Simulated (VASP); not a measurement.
Input of a VASP 6.6.1 run:

File INCAR:

```
PREC = Accurate
ENCUT = 520
EDIFF = 1E-6
ISMEAR = 0
SIGMA = 0.2
LREAL = False
LASPH = True
NELM = 80
ALGO = Normal
ISIF = 2
LWAVE = False
LCHARG = False
GGA = PE
NBANDS = 30
```

KPOINTS

```
regular mesh
0
Gamma
  8 7 2
```

Contents of POSCAR:

```
Mo3H
1.0
    2.5156028284      0.0000000000      0.0000000000
    0.0000000000      2.6552012503      0.0000000000
    0.0000000000      0.0000000000      8.0949491420
H Mo
1 3
Direct
    0.0000000000      0.0000000000      0.0000000000
    0.0000000000      0.5000000000      0.1838400721
    0.0000000000      0.0000000000      0.5000000000
    0.0000000000      0.5000000000      0.8161599279
```

Potentials or basis: VASP PAW PBE potentials, release 64 (H, Mo_sv).

Launch:

```bash
$ cat potpaw_PBE.64/H/POTCAR potpaw_PBE.64/Mo_sv/POTCAR > POTCAR
$ mpirun -np 1 vasp_std > vasp.out
```

(1) Estimate the pressure.

(2) Predict the largest force.

(3) What does it give for the band gap on the k mesh?

Results:

(1) 0.4 GPa.

(2) 0.011 eV/Å.

(3) zero (an odd number of electrons rules out a gap without spin polarisation).

Caveat: the k points lie up to 0.39 Å⁻¹ apart, too coarse for converged energies and pressures of a metal.

Run time: the PBE single point behind this (4 atoms in its input) needed 24 s on one MPI rank of Intel Xeon 6975P-C (Granite Rapids). The host was shared with other jobs, which can slow a run.
